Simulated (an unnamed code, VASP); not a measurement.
One calculation of InAs, two programs

INCAR

```
SYSTEM = InAs
PREC = Accurate
ENCUT = 500
EDIFF = 1E-6
ISMEAR = -1
SIGMA = 0.1
LREAL = .False.
LASPH = .True.
NELM = 120
ALGO = Normal
ISIF = 2
LWAVE = .False.
LCHARG = .False.
NBANDS = 16
GGA_COMPAT = .False.
```

File KPOINTS:

```
Automatic mesh
0
Gamma
  13 13 13
  0 0 0
```

File POSCAR:

```
InAs
1.0
    0.0000000000      2.8012103332      2.8012103332
    2.8012103332      0.0000000000      2.8012103332
    2.8012103332      2.8012103332      0.0000000000
In As
1 1
Direct
    0.0000000000      0.0000000000      0.0000000000
    0.5000000000      0.5000000000      0.5000000000
```

Input for the unnamed code:

```yaml
crystal:
  lattice:
    - [0.0, 2.8012103332, 2.8012103332]
    - [2.8012103332, 0.0, 2.8012103332]
    - [2.8012103332, 2.8012103332, 0.0]
  atoms:
    - { symbol: In, position: [0.0, 0.0, 0.0] }
    - { symbol: As, position: [0.5, 0.5, 0.5] }
kpoints:
  mp_grid: { grid: [13, 13, 13] }
  band_path:
    path:
      - [0.0, 0.0, 0.0]
      - [0.5, 0.0, 0.5]
      - [0.625, 0.25, 0.625]
      - [0.375, 0.375, 0.75]
      - [0.0, 0.0, 0.0]
      - [0.5, 0.5, 0.5]
      - [0.5, 0.25, 0.75]
      - [0.5, 0.0, 0.5]
    npoints: 14
scf:
  occupations: { method: fermi_dirac, width: 0.1 }
hamiltonian:
  xc: lda
  pseudopotentials: { kind: all_electron, lapw: { basis_error: 0.001 } }
output:
  forces: true
  stress: true
  eigenvalues: true
  populations: true
  dos: { projected: true, de: 0.2, e_range: [-14, 8] }
```

Alike in both runs: task single point; functional LDA; k mesh 13 × 13 × 13; occupations fermi-dirac, width 0.1 eV; no spin polarisation.

|  | VASP | unnamed code |
| --- | --- | --- |
| version | VASP 6.6.1 | unnamed code |
| potentials or method | VASP PAW LDA potentials, release 64 (In_d, As), cutoff 500 eV | all-electron LAPW, scalar-relativistic |

|  | VASP | unnamed code | unnamed code less VASP |
| --- | --- | --- | --- |
| pressure (GPa) | 0.2 | 0.0 | -0.26 |

LDA's correlation is that of Perdew and Zunger in VASP and of Perdew and Wang (1992) in the unnamed code. The unnamed code ran all-electron here, and VASP with PAW potentials.

Time and hardware:

|  | unnamed code | VASP |
| --- | --- | --- |
| wall time | 37 s | not given |
| run on | 1 thread | 1 core |
| processor | Arm Neoverse V1 | Intel Xeon 8259CL |
| launch command | `dft run input.yaml --threads 1 --pin off --max-ram 2048MiB --backend cpu --events-out ev --progress --plain --runs-dir out` | `mpirun -np 1 vasp_std > vasp.out` |

Each time is that of a single run on a host shared with other jobs, which can slow it. A time includes anything else that the run computed. The unnamed code was a development build. These times show the scale of the cost.
